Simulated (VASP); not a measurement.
Here is a VASP 6.6.1 calculation.

File INCAR:

```
SYSTEM = Be
ALGO = Normal
EDIFF = 1E-6
ENCUT = 520
GGA = PE
ISIF = 2
ISMEAR = 1
LASPH = .TRUE.
LCHARG = .FALSE.
LREAL = .FALSE.
LWAVE = .FALSE.
NBANDS = 9
NELM = 80
PREC = Accurate
SIGMA = 0.05
```

KPOINTS

```
k-points
0
G
  13 13 8
  0 0 0
```

The input POSCAR:

```
Be
1.0
    2.2853000000      0.0000000000      0.0000000000
   -1.1426500000      1.9791278553      0.0000000000
    0.0000000000      0.0000000000      3.5842000000
Be
2
Direct
    0.6666666667      0.3333333333      0.7500000000
    0.3333333333      0.6666666667      0.2500000000
```

Potentials or basis: VASP PAW PBE potentials, release 64 (Be).

Run with:

```console
$ cat potpaw_PBE.64/Be/POTCAR > POTCAR
$ mpirun -np 1 vasp_std > vasp.out
```

(1) What does it give for the band gap on the k mesh?

(2) What does it give for the pressure?

Answers

(1) zero (bands 2 and 3 overlap by 1.62 eV).

(2) -2.7 GPa.

Cost: the PBE single point behind this (2 atoms in its input) took 4.7 s of wall time on one MPI rank of Intel Xeon 6975P-C (Granite Rapids). The host was shared, so the time is rough.
